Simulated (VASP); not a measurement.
# Na2LiSCl in VASP: further runs

Na2LiSCl is run at these levels: PBE+D3(BJ); tasks: single point.

All numbers are computed with VASP 6.6.1; they aren't measurements. Logs are shortened: lines on timing, memory, paths and dates and some standing lists are left out, and cuts for length are marked.

## Step 1: The cell of the first run

The cell holds a disordered packing, 20 atoms: a = 7.410 Å, b = 7.255 Å, c = 7.725 Å, α = 88.32°, β = 87.47°, γ = 89.77°.

## Step 2: Single point, PBE+D3(BJ)

The input, INCAR:

```
PREC = Accurate
ENCUT = 520
EDIFF = 1E-7
ISMEAR = -1
SIGMA = 0.062
LREAL = Auto
LASPH = True
NELM = 60
ALGO = Normal
ISIF = 2
LWAVE = False
LCHARG = False
GGA = PE
IVDW = 12
ISYM = 0
NBANDS = 76
```

The input, KPOINTS:

```
Automatic mesh
0
Gamma
  1 1 1
  0.25 0.25 0.25
```

The input, POSCAR:

```
Na2LiSCl
1.0
    7.4085490000      0.0137370000      0.1666930000
    0.0137370000      7.2540610000      0.1094660000
    0.1666930000      0.1094660000      7.7222800000
Na S Li Cl
8 4 4 4
Direct
    0.9888290562      0.9669012168      0.6592188200
    0.0319887491      0.6716008925      0.2531720212
    0.6889105192      0.7728344388      1.0592720471
    0.2222847384      0.1778895647      0.2581689386
    0.8688503540      0.2683349796      0.9583093557
    0.4905379595      0.4213389455      0.7000627363
    0.3274565252      0.9838858362      0.7930485870
    0.5969944776      0.8542200151      0.4451700989
    0.2050208488      0.2894886621      0.5865950592
    0.7246213076      0.5184491259      0.2919654750
    0.2594065308      0.7563977638      0.5123692626
    0.6558390252      0.1223430395      0.6293174842
    0.5925791972      0.2388942759      0.3398780406
    0.1142149050      0.5666688683      0.6955538002
    0.8876596137      0.3730008456      0.5771228763
    0.3885186397      0.5714030644      0.3095046352
    0.4955076552      1.0456611034      0.1521000280
    0.7967972437      0.6004828990      0.7480022760
    0.0127127989      0.9795625624      0.0820691648
    0.2862132568      0.5188865758      0.0160361727
```

Potentials or basis: VASP PAW PBE potentials, release 64 (Na_pv, S, Li_sv, Cl).

Command:

```console
$ cat potpaw_PBE.64/Na_pv/POTCAR potpaw_PBE.64/S/POTCAR potpaw_PBE.64/Li_sv/POTCAR potpaw_PBE.64/Cl/POTCAR > POTCAR
$ mpirun -np 1 vasp_std > vasp.out
```

OUTCAR:

```text
PREC = Accurate
   ENCUT = 520
   EDIFF = 1E-7
   ISMEAR = -1
   LREAL = Auto
   LASPH = True
   NELM = 60
   ISIF = 2
   GGA = PE
   IVDW = 12
   ISYM = 0
 IVDW          = 12

 ion  position               nearest neighbor table
   1  0.989  0.967  0.659-  12 2.73  11 2.74   7 2.76
   2  0.032  0.672  0.253-  10 2.54  19 2.57  11 2.76
   3  0.689  0.773  0.059-  17 2.54  10 2.56
   4  0.222  0.178  0.258-  17 2.36  19 2.58   9 2.68
   5  0.869  0.268  0.958-  19 2.53
   6  0.491  0.421  0.700-   9 2.53  12 2.55  18 2.67
   7  0.327  0.984  0.793-   1 2.76
   8  0.597  0.854  0.445-  12 2.49  11 2.63
   9  0.205  0.289  0.587-  14 2.29  15 2.43   6 2.53   4 2.68
  10  0.725  0.518  0.292-  13 2.27  16 2.52   2 2.54   3 2.56
  11  0.259  0.756  0.512-  14 2.20  16 2.27   8 2.63   1 2.74   2 2.76
  12  0.656  0.122  0.629-  13 2.43   8 2.49  15 2.52   6 2.55   1 2.73
  13  0.593  0.239  0.340-  17 2.19  10 2.27  12 2.43
  14  0.114  0.567  0.696-  11 2.20   9 2.29  18 2.38  15 2.42
  15  0.888  0.373  0.577-  18 2.23  14 2.42   9 2.43  12 2.52
  16  0.389  0.571  0.310-  11 2.27  20 2.46  10 2.52
  17  0.496  0.046  0.152-  13 2.19   4 2.36   3 2.54
  18  0.797  0.600  0.748-  15 2.23  14 2.38   6 2.67
  19  0.013  0.980  0.082-   5 2.53   2 2.57   4 2.58
  20  0.286  0.519  0.016-  16 2.46

IMPORTANT INFORMATION: All symmetrisations will be switched off!
NOSYMM: (Re-)initialisation of all symmetry stuff for point group C_1.

----------------------------------------------------------------------------------------

                                     Primitive cell

  volume of cell :     414.7200

  direct lattice vectors                    reciprocal lattice vectors
     7.408549000  0.013737000  0.166693000     0.135045112 -0.000211790 -0.002912079
     0.013737000  7.254061000  0.109466000    -0.000211790  0.137883644 -0.001949977
     0.166693000  0.109466000  7.722280000    -0.002912079 -0.001949977  0.129585936

  length of vectors
     7.410436799  7.254899896  7.724854546     0.135076672  0.137897595  0.129633319

  position of ions in fractional coordinates (direct lattice)
     0.988829056  0.966901217  0.659218820
     0.031988749  0.671600893  0.253172021
     0.688910519  0.772834439  0.059272047
     0.222284738  0.177889565  0.258168939
     0.868850354  0.268334980  0.958309356
     0.490537960  0.421338945  0.700062736
[... 12 lines left out ...]
     0.012712799  0.979562562  0.082069165
     0.286213257  0.518886576  0.016036173

  ion indices of the primitive-cell ions
   primitive index   ion index
                 1           1
                 2           2
[... 71 lines left out ...]
   NFREE  =      0    steps in history (QN), initial steepest desc. (CG)
   ISIF   =      2    stress and relaxation
   ISYM   =      0    0-nonsym 1-usesym 2-fastsym
   POTIM  = 0.5000    time-step for ionic-motion
   TEBEG  =    0.0;   TEEND  =   0.0 temperature during run
   PSTRESS=    0.0 pullay stress
   NELECT =     120.0000    total number of electrons
   NUPDOWN=      -1.0000    fix difference up-down
   EMIN   =  10.00;   EMAX   =-10.00  energy-range for DOS
   EFERMI =   0.00;   METHOD = LEGACY
   ISMEAR =    -1;   SIGMA  =   0.06  broadening in eV -4-tet -1-fermi 0-gaus
   EFERMI_NEDOS =   21; number of points for ismear=-14 and -15
   IALGO  =     38    algorithm
   IMIX   =      4    mixing-type and parameters
     AMIX     =   0.40;   BMIX     =  1.00
     AMIX_MAG =   1.60;   BMIX_MAG =  1.00
  volume/ion in A,a.u.               =      20.74       139.93
  Fermi-wavevector in a.u.,A,eV,Ry     =   1.082805  2.046205 15.952378  1.172467
  Thomas-Fermi vector in A             =   2.218856
   LORBIT       =      0    0 simple, 1 ext, 2 COOP (PROOUT), +10 PAW based schemes
   GGA     = PE    functional components
   LHFCALC =     F    Hartree Fock is set to
   AEXX    =    0.0000 exact exchange contribution
   IVDW    =    12    specifies the selected vdW correction
   LEPSILON=     F    determine dielectric tensor
   LRPA    =     F    only Hartree local field effects (RPA)
 non-spin polarized calculation
  energy-cutoff  :      520.00
  volume of cell :      414.72
 maximum number of plane-waves:     11178
 NGX is ok and might be reduce to    56

 number of electron     120.0000050 magnetization

 Free energy of the ion-electron system (eV)
  ---------------------------------------------------
  ext. energy  EPLUGINS =         0.00000000
  ---------------------------------------------------
  free energy    TOTEN  =       -66.64829607 eV

  energy without entropy =      -66.64829606  energy(sigma->0) =      -66.64829607

 E-fermi :   3.0773     XC(G=0):  -8.0609

 val. band max:        1.5968058251   @ k =   0.2500   0.2500   0.2500
 cond. band min:       4.5099712585   @ k =   0.2500   0.2500   0.2500
 fundamental gap:      2.9131654334
 Fermi energy:         3.0773353476

 k-point     1 :       0.2500    0.2500    0.2500
  band No.  band energies     occupation
      1     -43.7461      2.00000
      2     -43.4355      2.00000
      3     -43.2300      2.00000
      4     -43.1363      2.00000
      5     -22.4731      2.00000
      6     -22.4576      2.00000
[... 64 lines left out ...]
     71       7.4678      0.00000
     72       7.5819      0.00000
 [bands above 72 left out]

------------------------ aborting loop because EDIFF is reached ----------------------------------------

 Edisp (eV)   -4.61596

 E8    (eV) :    -1.9423

  FORCE on cell =-STRESS in cart. coord.  units (eV):
  Direction    XX          YY          ZZ          XY          YZ          ZX
  --------------------------------------------------------------------------------------
  -------------------------------------------------------------------------------------
  Total       5.43275     8.56153    -3.08201    -0.19454     1.97639     2.43994
  in kB      20.98820    33.07554   -11.90666    -0.75155     7.63532     9.42614
  external pressure =       14.05 kB  Pullay stress =        0.00 kB

 VOLUME and BASIS-vectors are now :
 -----------------------------------------------------------------------------
  energy-cutoff  :      520.00
  volume of cell :      414.72
      direct lattice vectors                 reciprocal lattice vectors
     7.408549000  0.013737000  0.166693000     0.135045112 -0.000211790 -0.002912079
     0.013737000  7.254061000  0.109466000    -0.000211790  0.137883644 -0.001949977
     0.166693000  0.109466000  7.722280000    -0.002912079 -0.001949977  0.129585936

 POSITION                                       TOTAL-FORCE (eV/Angst)
 -----------------------------------------------------------------------------------
      7.44896      7.09971      5.36135        -0.323984      0.072058     -0.408458
      0.28842      4.89999      2.03391         0.508377     -0.075678      0.272206
      5.12432      5.62214      0.65715         0.085085     -0.082935     -0.830220
      1.69229      1.32174      2.05018        -1.046188      0.319052      0.639324
      6.60035      2.06336      7.57454        -0.502095      0.503386     -0.083497
      3.75666      3.13979      5.53397        -0.075457      0.571983      0.196748
[... 12 lines left out ...]
      0.12132      7.11496      0.74311        -0.161520     -0.118424     -0.554815
      2.13023      3.76972      0.22835        -0.166956      0.052706      0.282791
 -----------------------------------------------------------------------------------
    total drift:                                0.003128     -0.003952     -0.002954

  FREE ENERGIE OF THE ION-ELECTRON SYSTEM (eV)
  ---------------------------------------------------
  free  energy   TOTEN  =       -71.2642586538 eV

  energy  without entropy=      -71.2642586534  energy(sigma->0) =      -71.26425865
```

OSZICAR:

```text
N       E                     dE             d eps       ncg     rms          rms(c)
DAV:   1     0.130106456206E+04    0.13011E+04   -0.54362E+04   152   0.165E+03
DAV:   2     0.146794397965E+03   -0.11543E+04   -0.11021E+04   160   0.445E+02
DAV:   3    -0.514834366786E+02   -0.19828E+03   -0.19497E+03   188   0.183E+02
DAV:   4    -0.689703936431E+02   -0.17487E+02   -0.17339E+02   192   0.510E+01
DAV:   5    -0.722424791119E+02   -0.32721E+01   -0.32516E+01   296   0.151E+01    0.968E+00
DAV:   6    -0.674628953520E+02    0.47796E+01   -0.94962E+00   192   0.106E+01    0.724E+00
DAV:   7    -0.667535581221E+02    0.70934E+00   -0.39057E+00   240   0.683E+00    0.557E+00
DAV:   8    -0.666760504714E+02    0.77508E-01   -0.41479E-01   200   0.280E+00    0.134E+00
DAV:   9    -0.666454616377E+02    0.30589E-01   -0.12090E-01   184   0.143E+00    0.773E-01
DAV:  10    -0.666483158096E+02   -0.28542E-02   -0.27971E-02   256   0.573E-01    0.460E-01
DAV:  11    -0.666481744388E+02    0.14137E-03   -0.96810E-03   176   0.521E-01    0.110E-01
DAV:  12    -0.666482322742E+02   -0.57835E-04   -0.22678E-03   200   0.183E-01    0.908E-02
DAV:  13    -0.666482756377E+02   -0.43364E-04   -0.50609E-04   224   0.792E-02    0.451E-02
DAV:  14    -0.666482887192E+02   -0.13081E-04   -0.56727E-05   184   0.270E-02    0.198E-02
DAV:  15    -0.666482943838E+02   -0.56646E-05   -0.14058E-05   208   0.172E-02    0.789E-03
DAV:  16    -0.666482957468E+02   -0.13630E-05   -0.59081E-06   232   0.976E-03    0.642E-03
DAV:  17    -0.666482960447E+02   -0.29795E-06   -0.14480E-06   168   0.407E-03    0.478E-03
DAV:  18    -0.666482960652E+02   -0.20516E-07   -0.30744E-07   168   0.185E-03
   1 F= -.71264259E+02 E0= -.71264259E+02  d E =-.407345E-09
```

stdout:

```text
POSCAR found type information on POSCAR NaS LiCl
 POSCAR found :  4 types and      20 ions
 scaLAPACK will be used
 LDA part: xc-table for (Slater+PW92), standard interpolation
 POSCAR, INCAR and KPOINTS ok, starting setup
 FFT: planning ... GRIDC
 FFT: planning ... GRID_SOFT
 FFT: planning ... GRID
 WAVECAR not read
 entering main loop
```

Run time: 52 s. Hardware: 1 thread of AMD EPYC 9R45 (Zen 5), shared host; peak memory 0.44 GiB.

What came out:

```yaml
Free_energy: -71.2643 eV
Largest_force: 1.438 eV/Å
Dispersion_energy_per_atom: -0.231 eV
```

Forces in eV/Å, atoms in the order of the input:
```
Na  -0.324  0.072 -0.408
Na   0.508 -0.076  0.272
Na   0.085 -0.083 -0.830
Na  -1.046  0.319  0.639
Na  -0.502  0.503 -0.083
Na  -0.075  0.572  0.197
Na   0.550  0.216 -0.102
Na   0.097 -0.569  0.107
S   -1.326 -0.517 -0.205
S   -0.415 -0.269  0.075
S   -0.155  0.698  0.062
S    1.131  0.085  0.614
Li   0.458  0.165  0.774
Li   0.308 -0.178  0.330
Li  -0.363 -0.685 -0.935
Li   0.302 -0.268  0.013
Cl   0.824 -0.382 -0.858
Cl   0.271  0.461  0.610
Cl  -0.162 -0.118 -0.555
Cl  -0.167  0.053  0.283
```

Caveat: the k points lie up to 0.87 Å⁻¹ apart, too coarse for converged energies, forces and pressures; the cutoff is under 1.25 times the usual one of these potentials, so pressure, stress and relaxed cells hold a basis-set (Pulay) error; the atoms stand as in a frame of molecular dynamics.

## Step 3: Single point, PBE+D3(BJ)

The input, INCAR:

```
SYSTEM = Na2LiSCl
PREC = Accurate ; ENCUT = 520
EDIFF = 1E-7 ; ISMEAR = -1
SIGMA = 0.05 ; LREAL = Auto
LASPH = .TRUE. ; NELM = 60
ALGO = Normal ; ISIF = 2
LWAVE = .FALSE. ; LCHARG = .TRUE.
GGA = PE ; IVDW = 12
LELF = .TRUE. ; LVHAR = .TRUE.
NBANDS = 76 ; ISYM = 0
```

KPOINTS is that of step 2.

The input, POSCAR:

```
Na2LiSCl
1.0
    7.4085490000      0.0137370000      0.1666930000
    0.0137370000      7.2540610000      0.1094660000
    0.1666930000      0.1094660000      7.7222800000
Na S Li Cl
8 4 4 4
Direct
    1.0030160845      0.9748852031      0.6459250968
    0.0555199898      0.6983249411      0.2508596384
    0.6835541133      0.7533139810      0.0212161494
    0.1702027292      0.1887576489      0.2616833178
    0.8301097077      0.3190429260      0.9304161685
    0.4916103582      0.4430026680      0.6706043117
    0.3884509980      1.0369120233      0.7738638493
    0.6633530651      0.8354532703      0.4580557763
    0.1778094629      0.3218073796      0.5768281441
    0.7148888235      0.5075836553      0.2914126249
    0.3014627071      0.7839295085      0.5346530622
    0.6933716675      0.1393027250      0.6465083997
    0.6242615909      0.2109440768      0.3535282013
    0.1188747203      0.5930980618      0.7486662416
    0.8703187072      0.3778009227      0.5142829071
    0.3871242228      0.5464983765      0.3463131498
    0.5104070453      0.0242095926      0.1188101948
    0.8101809980      0.6324047305      0.7443685910
    0.0062260385      0.9773596060      0.0413760594
    0.2483227883      0.5079802662      0.0434651116
```

Potentials or basis: VASP PAW PBE potentials, release 64 (Na_pv, S, Li_sv, Cl).

Command:

```console
$ cat potpaw_PBE.64/Na_pv/POTCAR potpaw_PBE.64/S/POTCAR potpaw_PBE.64/Li_sv/POTCAR potpaw_PBE.64/Cl/POTCAR > POTCAR
$ mpirun -np 1 vasp_std > vasp.out
```

Wall time 55 s (1 thread of AMD EPYC 9R45 (Zen 5), shared host); peak memory 0.44 GiB.

The run converged. Its results:

```yaml
Free_energy: -72.1408 eV
Largest_force: 0.915 eV/Å
Dispersion_energy_per_atom: -0.231 eV
```

Forces in eV/Å, atoms in the order of the input:
```
Na   0.424  0.217  0.251
Na  -0.017 -0.021  0.500
Na   0.006 -0.002  0.263
Na   0.339 -0.210 -0.138
Na   0.069 -0.557  0.315
Na  -0.102  0.416  0.134
Na  -0.587 -0.090  0.123
Na  -0.503 -0.183  0.034
S   -0.214 -0.222 -0.235
S    0.081  0.168 -0.556
S   -0.347 -0.030  0.101
S    0.373  0.170 -0.459
Li  -0.330 -0.124 -0.110
Li   0.611 -0.209 -0.388
Li   0.397  0.022  0.454
Li  -0.069 -0.002 -0.017
Cl  -0.223  0.737  0.494
Cl   0.022 -0.075 -0.374
Cl  -0.162  0.254 -0.164
Cl   0.231 -0.258 -0.228
```

Levels at points of the mesh, in eV from the Fermi level:
```csv
k point,band 56,band 57,band 58,band 59,band 60,band 61,band 62,band 63,band 64,band 65
"(0.25, 0.25, 0.25)",-2.32,-2.20,-2.13,-1.88,-1.19,1.52,2.34,2.71,2.87,3.20
```

Caveat: the k points lie up to 0.87 Å⁻¹ apart, too coarse for converged energies, forces and pressures; the cutoff is under 1.25 times the usual one of these potentials, so pressure, stress and relaxed cells hold a basis-set (Pulay) error; the atoms stand as in a frame of molecular dynamics.

[end of part 1 of 2]
